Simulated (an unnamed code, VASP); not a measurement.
Two plane-wave programs on Hg4S3O

POSCAR

```
Hg4S3O
1.0
    5.7456490612      0.0000000000      0.0000000000
    0.0000000000      5.7456490612      0.0000000000
    0.0000000000      0.0000000000      5.7456490612
O Hg S
1 4 3
Direct
    0.0000000000      0.0000000000      0.0000000000
    0.7688820100      0.7688820100      0.7688820100
    0.2311179900      0.2311179900      0.7688820100
    0.2311179900      0.7688820100      0.2311179900
    0.7688820100      0.2311179900      0.2311179900
    0.5000000000      0.5000000000      0.0000000000
    0.5000000000      0.0000000000      0.5000000000
    0.0000000000      0.5000000000      0.5000000000
```

The input INCAR.step1:

```
SYSTEM = Hg4S3O
PREC = Accurate
ENCUT = 520
ISMEAR = -1
SIGMA = 0.02
LREAL = .FALSE.
LASPH = .TRUE.
NELM = 80
NBANDS = 46
GGA = PE
ALGO = Normal
EDIFF = 1E-4
LWAVE = .TRUE.
LCHARG = .FALSE.
```

The input INCAR.step2:

```
SYSTEM = Hg4S3O
PREC = Accurate
ENCUT = 520
EDIFF = 1E-6
ISMEAR = -1
SIGMA = 0.02
LREAL = .FALSE.
LASPH = .TRUE.
NELM = 80
ALGO = Normal
ISIF = 2
LWAVE = .FALSE.
LCHARG = .TRUE.
METAGGA = R2SCAN
LMIXTAU = .TRUE.
LELF = .TRUE.
LVHAR = .TRUE.
NBANDS = 46
ISTART = 1
```

Contents of KPOINTS:

```
Automatic mesh
0
G
  4 4 4
  0 0 0
```

Input for the unnamed code:

```yaml
crystal:
  lattice:
    - [5.7456490612, 0.0, 0.0]
    - [0.0, 5.7456490612, 0.0]
    - [0.0, 0.0, 5.7456490612]
  atoms:
    - { symbol: O, position: [0.0, 0.0, 0.0] }
    - { symbol: Hg, position: [0.76888201, 0.76888201, 0.76888201] }
    - { symbol: S, position: [0.5, 0.5, 0.0] }
    - { symbol: Hg, position: [0.23111799, 0.23111799, 0.76888201] }
    - { symbol: S, position: [0.5, 0.0, 0.5] }
    - { symbol: Hg, position: [0.23111799, 0.76888201, 0.23111799] }
    - { symbol: S, position: [0.0, 0.5, 0.5] }
    - { symbol: Hg, position: [0.76888201, 0.23111799, 0.23111799] }
kpoints:
  mp_grid: { grid: [4, 4, 4] }
  band_path:
    path: [[0.0, 0.0, 0.0], [0.0, 0.5, 0.0], [0.5, 0.5, 0.0], [0.5, 0.5, 0.5]]
    npoints: 1
hamiltonian:
  xc: r2scan
scf:
  occupations: { method: fermi_dirac, width: 0.02 }
  n_extra_bands: 6
output:
  forces: true
  stress: true
  eigenvalues: true
```

Alike in both runs: task single point; functional r2SCAN; k mesh 4 × 4 × 4; occupations fermi-dirac, width 0.02 eV; no spin polarisation.

|  | VASP | unnamed code |
| --- | --- | --- |
| version | VASP 6.6.1 | unnamed code |
| potentials or method | VASP PAW PBE potentials, release 64 (O, Hg, S) | plane waves, PAW |
| plane-wave cutoff (eV) | 520 | 500 |
| valence electrons in the cell | 72 | 104 |

```csv
,VASP,unnamed code,unnamed code less VASP
pressure (GPa),0.4,0.0,-0.42
rms of the force components (eV/Å),0.021,0.002,-0.0190
```

VASP's potentials were made for PBE, not for r2SCAN. The functional is the same, so the differences come from potentials, cutoffs and numerics. VASP's potentials hold 72 valence electrons a cell and the unnamed code's 104, so a difference there can come from the potentials and not from the codes.

Neither program's run includes spin-orbit coupling.

Run times:

|  | unnamed code | VASP |
| --- | --- | --- |
| wall time | 13 s | not given |
| run on | 2 threads | 1 core |
| processor | Arm Neoverse V2 | AMD EPYC 9R45 (Zen 5) |
| launch command | `dft run input.yaml --threads 2 --pin off --max-ram 3686MiB --backend cpu --events-out ev --progress --plain --runs-dir out` | `mpirun -np 1 vasp_std > vasp.out` |

Each run was timed once on a shared host, so it is rough. A run may also have computed things that aren't shown. The unnamed code was a development build. These times show the scale of the cost.
